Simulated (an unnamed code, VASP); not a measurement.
## Two plane-wave programs on Hf2Si

```
Hf Si
1.0
    -3.27535    3.27535    2.58282
     3.27535   -3.27535    2.58282
     3.27535    3.27535   -2.58282
Hf Si
4 2
Direct
  0.84351 0.65649 0.50000
  0.34351 0.84351 0.18703
  0.15649 0.34351 0.50000
  0.65649 0.15649 0.81297
  0.75000 0.75000 0.00000
  0.25000 0.25000 0.00000
```

Alike in both runs: task single point; functional PBEsol; k mesh 10 × 10 × 10; occupations fermi-dirac, width 0.01 eV; no spin polarisation.

```csv
,VASP,unnamed code
version,VASP 6.6.1,unnamed code
potentials or method,"VASP PAW PBE potentials, release 64 (Hf_pv, Si)","scalar-relativistic, plane waves, PAW"
plane-wave cutoff (eV),520,420
valence electrons in the cell,48,112
```

VASP gave:

| Property | Result |
| --- | --- |
| gap on the k mesh at the Fermi level (eV) | none |
| pressure (GPa) | -2.6 |
| traceless stress, the component that is largest in VASP (GPa) | 0.19 |
| rms of the force components (eV/Å) | 0.018 |

Question: Which values does the unnamed code return?

Answer: gap on the k mesh at the Fermi level (eV): none; pressure (GPa): -2.4; traceless stress, the component that is largest in VASP (GPa): 0.21; rms of the force components (eV/Å): 0.022.

VASP's potentials were made for PBE, not for PBEsol. Atom by atom the forces differ by 0.005 eV/Å (rms over components). A gap of «none» marks a metal or a gap that the smearing closes. VASP's potentials hold 48 valence electrons a cell and the unnamed code's 112, so a difference there can come from the potentials and not from the codes.

Spin-orbit coupling is off throughout.

Run times:

|  | VASP | unnamed code |
| --- | --- | --- |
| wall time | not given | 51 s |
| run on | 1 core | 1 thread |
| processor | Intel Xeon 8259CL | Intel Xeon at 2.7 GHz |
| launch command | `mpirun -np 1 vasp_std > vasp.out` | `dft run input.yaml --threads 1 --pin off --max-ram 2560MiB --backend cpu --events-out ev --progress --plain --runs-dir out` |

Each run was timed once on a shared host, so it is rough. A run may also have computed things that aren't shown. The unnamed code was a development build.
